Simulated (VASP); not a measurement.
AlH3:

```
Al H
1.0
     4.54863    0.00000    0.00000
    -2.27432    3.93923    0.00000
     0.00000    0.00000    3.66489
Al H
2 6
Cartesian
  0.0000 2.6262 2.7487
  2.2743 1.3131 0.9162
  0.0000 1.3173 0.9162
  1.1335 3.2806 0.9162
  -1.1335 3.2806 0.9162
  2.2743 2.6219 2.7487
  1.1409 0.6587 2.7487
  3.4078 0.6587 2.7487
```

- Program: VASP 6.6.1
- Task: relaxation of cell and atoms
- Functional: PBEsol
- Potentials or basis: VASP PAW PBE potentials, release 64 (Al, H_h)
- Cutoff: 1230 eV
- k mesh: 6 × 6 × 6
- Occupations: fermi-dirac, width 0.03 eV
- Spin: no spin polarisation

At the start: pressure -19.2 GPa; volume 8.21 Å³/atom.

Where does the relaxation end?

Over 38 steps the energy falls by 362.6 meV/atom and the volume is 9.17 Å³/atom (+11.7 %); space group P6_3/mmc (No. 194, to 0.1 Å) before and after.

Step by step:
| step | energy change (eV) | largest force (eV/Å) | pressure (GPa) | volume (Å³) |
| --- | --- | --- | --- | --- |
| 1 | 0.0000 | 0.3249 | -19.17 | 65.67 |
| 2 | -0.9804 | 0.2042 | -14.15 | 56.77 |
| 3 | -1.4714 | 0.0401 | -4.93 | 49.26 |
| 4 | -1.5072 | 0.0667 | 1.56 | 46.25 |
| 5 | -1.5104 | 0.0395 | -0.13 | 46.94 |
| 6 | -1.5098 | 0.0524 | 0.66 | 46.61 |
| 7 | -1.5117 | 0.0286 | 0.10 | 46.82 |
| 8 | -1.5124 | 0.0025 | -0.50 | 47.05 |
| 9 | -1.5135 | 0.0047 | -0.31 | 46.95 |
| 10 | -1.5146 | 0.0194 | 0.15 | 46.74 |
| 11 | -1.5146 | 0.0228 | 0.26 | 46.69 |
| 12 | -1.5154 | 0.0189 | 0.18 | 46.77 |
| 13 | -1.5212 | 0.0140 | -0.04 | 47.00 |
| 14 | -1.5693 | 0.0077 | -0.58 | 47.43 |
| 15 | -1.6593 | 0.0416 | -0.29 | 48.21 |
| 16 | -1.8636 | 0.0598 | 2.85 | 49.38 |
| 17 | -1.9876 | 0.1096 | 20.17 | 50.02 |
| 18 | -1.9833 | 0.1244 | 8.34 | 50.00 |
| 19 | -2.0870 | 0.1248 | 15.72 | 50.08 |
| 20 | -2.0643 | 0.1144 | 17.40 | 50.07 |
| 21 | -2.0416 | 0.1082 | 18.45 | 50.05 |
| 22 | -2.0683 | 0.1209 | 17.75 | 50.27 |
| 23 | -2.1423 | 0.1581 | 15.70 | 50.92 |
| 24 | -2.2640 | 0.2287 | 11.90 | 52.23 |
| 25 | -2.4114 | 0.3560 | 5.31 | 54.93 |
| 26 | -2.3817 | 0.5618 | -4.48 | 60.59 |
| 27 | -2.4469 | 0.4518 | 0.59 | 57.33 |
| 28 | -2.4763 | 0.4253 | 0.59 | 57.71 |
| 29 | -2.5576 | 0.3439 | 0.64 | 58.83 |
| 30 | -2.6889 | 0.1725 | 0.99 | 61.11 |
| 31 | -2.8210 | 0.2042 | 2.49 | 65.73 |
| 32 | -2.8261 | 0.3385 | 3.16 | 67.34 |
| 33 | -2.8887 | 0.1149 | 0.94 | 70.92 |
| 34 | -2.8993 | 0.0579 | -0.55 | 73.82 |
| 35 | -2.8998 | 0.0268 | -0.29 | 73.29 |
| 36 | -2.9005 | 0.0201 | 0.03 | 73.32 |
| 37 | -2.9005 | 0.0202 | 0.03 | 73.32 |
| 38 | -2.9006 | 0.0072 | 0.08 | 73.34 |

Final structure:
```
Al H
1.0
     5.92949    0.00000    0.00000
    -2.96475    5.13509    0.00000
     0.00000    0.00000    2.40876
Al H
2 6
Direct
  0.33333 0.66667 0.75000
  0.66667 0.33333 0.25000
  0.20697 0.41394 0.25000
  0.58606 0.79303 0.25000
  0.20697 0.79303 0.25000
  0.79303 0.58606 0.75000
  0.41394 0.20697 0.75000
  0.79303 0.20697 0.75000
```

Caveat: a cell axis changed by over 15 % at a fixed basis, so the end point is rough; the PAW data sets were made with another functional, which shifts forces and pressure a little.

Cost: the PBEsol cell relaxation behind this (8 atoms in its input) needed 16 min of wall time on one MPI rank of Intel Xeon 6975P-C (Granite Rapids). The command was `mpirun -np 1 vasp_std > vasp.out`. The host was shared with other jobs.
